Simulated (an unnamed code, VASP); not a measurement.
Two plane-wave programs on Ta

```xyz
12
Lattice="2.8177 1.6268 9.5159 -2.8177 1.6268 9.5159 0.0000 -3.2536 9.5159" Properties=species:S:1:pos:R:3 pbc="T T T"
Ta   -1.3992    0.8078    6.1179
Ta    0.0000   -1.6157    6.1179
Ta    1.3992    0.8078    6.1179
Ta    1.3992   -0.8078   22.4297
Ta   -1.3992   -0.8078   22.4297
Ta    0.0000    1.6157   22.4297
Ta   -1.3910    0.8031   10.6735
Ta    0.0000   -1.6062   10.6735
Ta    1.3910    0.8031   10.6735
Ta    1.3910   -0.8031   17.8740
Ta   -1.3910   -0.8031   17.8740
Ta    0.0000    1.6062   17.8740
```

Alike in both runs: functional r2SCAN; k mesh 6 × 6 × 6; occupations gaussian, width 0.1 eV; no spin polarisation.

The unnamed code relaxed the structure, and its values are those at the end. VASP's run is a single point on that final structure, the one shown.

```csv
,VASP,unnamed code
version,VASP 6.6.1,unnamed code
potentials or method,"VASP PAW PBE potentials, release 64 (Ta_pv)","scalar-relativistic, plane waves, PAW"
plane-wave cutoff (eV),550,500
valence electrons in the cell,132,156
```

|  | VASP | unnamed code | unnamed code less VASP |
| --- | --- | --- | --- |
| gap on the k mesh at the Fermi level (eV) | none | none | - |
| pressure (GPa) | 0.4 | 0.0 | -0.42 |

VASP's potentials were made for PBE, not for r2SCAN. A gap of «none» marks a metal or a gap that the smearing closes. VASP's potentials hold 132 valence electrons a cell and the unnamed code's 156, so a difference there can come from the potentials and not from the codes.

Neither program's run includes spin-orbit coupling.
